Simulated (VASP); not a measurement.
# Cd4SeS3 (P6/mmm) in VASP: single point with PBE

Aim: the single point of Cd4SeS3 with PBE.

Program: VASP 6.6.1. These are calculated values, not measurements. Logs are shortened: lines on timing, memory, paths and dates and some standing lists are left out, and cuts for length are marked.

### 1 The cell of the first run

It takes space group P6/mmm (No. 191, hexagonal). Conventional cell: a = 5.059 Å, b = 5.059 Å, c = 8.175 Å, α = 90.00°, β = 90.00°, γ = 120.00°. Within 3.4 Å of Cd (site symmetry 3m) lie 1 S at 2.57 Å and 4 Cd at 2.92 to 3.04 Å and 3 Se at 3.29 Å. Se (site symmetry 6/mmm) has 12 Cd at 3.29 Å and 2 S at 4.09 Å within 4.3 Å. Within 3.4 Å of S (site symmetry -6m2) lie 2 Cd at 2.57 Å and 6 S at 2.92 Å. S (site symmetry 6/mmm) has 6 S at 2.92 Å and 12 Cd at 3.89 Å within 3.9 Å.

The cell was generated, and may not be a known phase.

### 2 Single point, PBE

The input, INCAR:

```
SYSTEM = Cd4SeS3
PREC = Accurate
ENCUT = 500
EDIFF = 1E-6
ISMEAR = 0
SIGMA = 0.15
LREAL = .False.
LASPH = .True.
NELM = 120
ALGO = Normal
ISIF = 2
LWAVE = .False.
LCHARG = .False.
GGA = PE
NBANDS = 46
GGA_COMPAT = .False.
```

The input, KPOINTS:

```
regular mesh
0
Gamma
  3 3 2
  0 0 0
```

The input, POSCAR:

```
Cd4SeS3
1.0
    5.0586656229      0.0000000000      0.0000000000
   -2.5293328114      4.3809329387      0.0000000000
    0.0000000000      0.0000000000      8.1748616021
Cd Se S
4 1 3
Direct
    0.3333333333      0.6666666667      0.1858326429
    0.3333333333      0.6666666667      0.8141673571
    0.6666666667      0.3333333333      0.8141673571
    0.6666666667      0.3333333333      0.1858326429
    0.0000000000      0.0000000000      0.0000000000
    0.3333333333      0.6666666667      0.5000000000
    0.6666666667      0.3333333333      0.5000000000
    0.0000000000      0.0000000000      0.5000000000
```

Potentials or basis: VASP PAW PBE potentials, release 64 (Cd, Se, S).

The run is started by

```sh
> cat potpaw_PBE.64/Cd/POTCAR potpaw_PBE.64/Se/POTCAR potpaw_PBE.64/S/POTCAR > POTCAR
> mpirun -np 1 vasp_std > vasp.out
```

OUTCAR:

```text
SYSTEM = Cd4SeS3
   PREC = Accurate
   ENCUT = 500
   EDIFF = 1E-6
   ISMEAR = 0
   LREAL = .False.
   LASPH = .True.
   NELM = 120
   ISIF = 2
   GGA = PE

 ion  position               nearest neighbor table
   1  0.333  0.667  0.186-   6 2.57   4 2.92   4 2.92   4 2.92   2 3.04
   2  0.333  0.667  0.814-   6 2.57   3 2.92   3 2.92   3 2.92   1 3.04
   3  0.667  0.333  0.814-   7 2.57   2 2.92   2 2.92   2 2.92   4 3.04
   4  0.667  0.333  0.186-   7 2.57   1 2.92   1 2.92   1 2.92   3 3.04
   5  0.000  0.000  0.000-
   6  0.333  0.667  0.500-   1 2.57   2 2.57
   7  0.667  0.333  0.500-   3 2.57   4 2.57
   8  0.000  0.000  0.500-

  LATTYP: Found a hexagonal cell.
 ALAT       =     5.0586656229
 C/A-ratio  =     1.6160114567

  Lattice vectors:

 A1 = (   5.0586656229,   0.0000000000,   0.0000000000)
 A2 = (  -2.5293328114,   4.3809329387,   0.0000000000)
 A3 = (   0.0000000000,   0.0000000000,   8.1748616021)

Analysis of symmetry for initial positions (statically):
=====================================================================
 Subroutine PRICEL returns:
 Original cell was already a primitive cell.

 Routine SETGRP: Setting up the symmetry group for a
 hexagonal supercell.

 Subroutine GETGRP returns: Found 24 space group operations
 (whereof 24 operations were pure point group operations)
 out of a pool of 24 trial point group operations.

The static configuration has the point symmetry D_6h.

Analysis of symmetry for dynamics (positions and initial velocities):
=====================================================================
 Subroutine PRICEL returns:
 Original cell was already a primitive cell.

 Routine SETGRP: Setting up the symmetry group for a
 hexagonal supercell.

 Subroutine GETGRP returns: Found 24 space group operations
 (whereof 24 operations were pure point group operations)
 out of a pool of 24 trial point group operations.

The dynamic configuration has the point symmetry D_6h.

 Subroutine INISYM returns: Found 24 space group operations
 (whereof 24 operations are pure point group operations),
 and found     1 'primitive' translations

----------------------------------------------------------------------------------------

                                     Primitive cell

  volume of cell :     181.1686

  direct lattice vectors                    reciprocal lattice vectors
[... 85 lines left out ...]
   NFREE  =      0    steps in history (QN), initial steepest desc. (CG)
   ISIF   =      2    stress and relaxation
   ISYM   =      2    0-nonsym 1-usesym 2-fastsym
   POTIM  = 0.5000    time-step for ionic-motion
   TEBEG  =    0.0;   TEEND  =   0.0 temperature during run
   PSTRESS=    0.0 pullay stress
   NELECT =      72.0000    total number of electrons
   NUPDOWN=      -1.0000    fix difference up-down
   EMIN   =  10.00;   EMAX   =-10.00  energy-range for DOS
   EFERMI =   0.00;   METHOD = LEGACY
   ISMEAR =     0;   SIGMA  =   0.15  broadening in eV -4-tet -1-fermi 0-gaus
   EFERMI_NEDOS =   21; number of points for ismear=-14 and -15
   IALGO  =     38    algorithm
   IMIX   =      4    mixing-type and parameters
     AMIX     =   0.40;   BMIX     =  1.00
     AMIX_MAG =   1.60;   BMIX_MAG =  1.00
  volume/ion in A,a.u.               =      22.65       152.82
  Fermi-wavevector in a.u.,A,eV,Ry     =   1.203625  2.274522 19.710951  1.448714
  Thomas-Fermi vector in A             =   2.339373
   LORBIT       =      0    0 simple, 1 ext, 2 COOP (PROOUT), +10 PAW based schemes
   GGA     = PE    functional components
   LHFCALC =     F    Hartree Fock is set to
   AEXX    =    0.0000 exact exchange contribution
   IVDW    =     0    specifies the selected vdW correction
   LEPSILON=     F    determine dielectric tensor
   LRPA    =     F    only Hartree local field effects (RPA)
 non-spin polarized calculation
 Gauss-broadening in eV      SIGMA  =   0.15
  energy-cutoff  :      500.00
  volume of cell :      181.17
 maximum number of plane-waves:      4619
 NGX is ok and might be reduce to    40

 number of electron      72.0000005 magnetization

 Free energy of the ion-electron system (eV)
  ---------------------------------------------------
  ext. energy  EPLUGINS =         0.00000000
  ---------------------------------------------------
  free energy    TOTEN  =       -16.14512082 eV

  energy without entropy =      -16.06981536  energy(sigma->0) =      -16.10746809

 E-fermi :   3.1896     XC(G=0): -10.0807

 val. band max:        3.1636521861   @ k =   0.3333   0.0000   0.0000
 cond. band min:       3.2240556780   @ k =   0.3333   0.3333   0.0000
 fundamental gap:      0.0604034919
 Fermi energy:         3.1895898091

 k-point     1 :       0.0000    0.0000    0.0000
  band No.  band energies     occupation
      1     -11.0004      2.00000
      2      -9.9126      2.00000
      3      -8.4215      2.00000
      4      -7.4823      2.00000
      5      -6.1268      2.00000
      6      -6.1004      2.00000
[... 283 lines left out ...]
     45      10.1324      0.00000
     46      10.1384      0.00000

------------------------ aborting loop because EDIFF is reached ----------------------------------------

  FORCE on cell =-STRESS in cart. coord.  units (eV):
  Direction    XX          YY          ZZ          XY          YZ          ZX
  --------------------------------------------------------------------------------------
  -------------------------------------------------------------------------------------
  Total        0.0627527      0.0627527      0.3702305      0.0000000      0.0000000      0.0000000
  in kB        0.5549580      0.5549580      3.2741591      0.0000000      0.0000000      0.0000000
  external PRESSURE =       1.4613584 kB  Pullay stress =       0.0000000 kB

 VOLUME and BASIS-vectors are now :
 -----------------------------------------------------------------------------
  energy-cutoff  :      500.00
  volume of cell :      181.17
      direct lattice vectors                 reciprocal lattice vectors
     5.058665623  0.000000000  0.000000000     0.197680589  0.114130941  0.000000000
    -2.529332811  4.380932939  0.000000000     0.000000000  0.228261883  0.000000000
     0.000000000  0.000000000  8.174861602     0.000000000  0.000000000  0.122326230

 POSITION                                       TOTAL-FORCE (eV/Angst)
 -----------------------------------------------------------------------------------
     -0.00000      2.92062      1.51916         0.000000     -0.000000     -0.006670
     -0.00000      2.92062      6.65571         0.000000     -0.000000      0.006670
      2.52933      1.46031      6.65571        -0.000000      0.000000      0.006670
      2.52933      1.46031      1.51916        -0.000000      0.000000     -0.006670
      0.00000      0.00000      0.00000        -0.000000      0.000000      0.000000
     -0.00000      2.92062      4.08743        -0.000000      0.000000      0.000000
      2.52933      1.46031      4.08743        -0.000000      0.000000      0.000000
      0.00000      0.00000      4.08743        -0.000000      0.000000      0.000000
 -----------------------------------------------------------------------------------
    total drift:                                0.000000     -0.000000      0.000000

  FREE ENERGIE OF THE ION-ELECTRON SYSTEM (eV)
  ---------------------------------------------------
  free  energy   TOTEN  =       -16.1451208222 eV

  energy  without entropy=      -16.0698153551  energy(sigma->0) =      -16.10746809
```

OSZICAR:

```text
N       E                     dE             d eps       ncg     rms          rms(c)
DAV:   1     0.504310498465E+03    0.50431E+03   -0.34814E+04   552   0.142E+03
DAV:   2     0.129419762022E+02   -0.49137E+03   -0.47482E+03   610   0.357E+02
DAV:   3    -0.182292215915E+02   -0.31171E+02   -0.30724E+02   614   0.854E+01
DAV:   4    -0.186596758743E+02   -0.43045E+00   -0.42961E+00   600   0.922E+00
DAV:   5    -0.186665666888E+02   -0.68908E-02   -0.68903E-02   640   0.110E+00    0.132E+01
DAV:   6    -0.163599926451E+02    0.23066E+01   -0.11289E+01   658   0.149E+01    0.101E+01
DAV:   7    -0.163113200911E+02    0.48673E-01   -0.20460E+00   588   0.468E+00    0.608E+00
DAV:   8    -0.163021269869E+02    0.91931E-02   -0.21921E+00   608   0.305E+00    0.261E+00
DAV:   9    -0.161479424810E+02    0.15418E+00   -0.41446E-01   584   0.192E+00    0.655E-01
DAV:  10    -0.161447062015E+02    0.32363E-02   -0.38483E-02   596   0.591E-01    0.267E-01
DAV:  11    -0.161449372335E+02   -0.23103E-03   -0.24550E-03   576   0.161E-01    0.199E-01
DAV:  12    -0.161451071153E+02   -0.16988E-03   -0.36010E-04   594   0.650E-02    0.870E-02
DAV:  13    -0.161451195631E+02   -0.12448E-04   -0.20693E-04   606   0.522E-02    0.220E-02
DAV:  14    -0.161451239324E+02   -0.43693E-05   -0.17000E-05   554   0.190E-02    0.155E-02
DAV:  15    -0.161451216100E+02    0.23224E-05   -0.10655E-05   514   0.108E-02    0.732E-03
DAV:  16    -0.161451208222E+02    0.78790E-06   -0.14857E-06   394   0.557E-03
   1 F= -.16145121E+02 E0= -.16107468E+02  d E =-.753055E-01
```

It took 83 s on 1 thread of Intel Xeon (Emerald Rapids), shared host; peak memory 0.31 GiB.

What came out:

| Quantity | Value |
| --- | --- |
| Free energy | -16.1451 eV |
| Pressure | 0.1 GPa |
| Largest force | 0.007 eV/Å |
| Band gap on the k mesh | zero (bands 36 and 37 overlap by 1.25 eV) |

Forces on the atoms (eV/Å):
```
Cd   0.000  0.000 -0.007
Cd   0.000  0.000  0.007
Cd   0.000  0.000  0.007
Cd   0.000  0.000 -0.007
Se   0.000  0.000  0.000
S    0.000  0.000  0.000
S    0.000  0.000  0.000
S    0.000  0.000  0.000
```

Stress tensor (GPa, compression positive):
```
0.06 0.00 0.00
0.00 0.06 0.00
0.00 0.00 0.33
```

Levels at points of the mesh, in eV from the Fermi level:
```csv
k point,band 32,band 33,band 34,band 35,band 36,band 37,band 38,band 39
"(0.00, 0.00, 0.00)",-2.42,-2.42,-2.31,-0.74,1.19,1.22,1.44,1.50
"(0.00, 0.00, 0.50)",-2.47,-2.47,-2.32,-0.63,-0.31,1.04,1.04,1.46
```

Caveat: the k points lie up to 0.48 Å⁻¹ apart, too coarse for converged energies and pressures of a metal.

The gap in the log of VASP goes by the Fermi energy; the results here count the filled bands.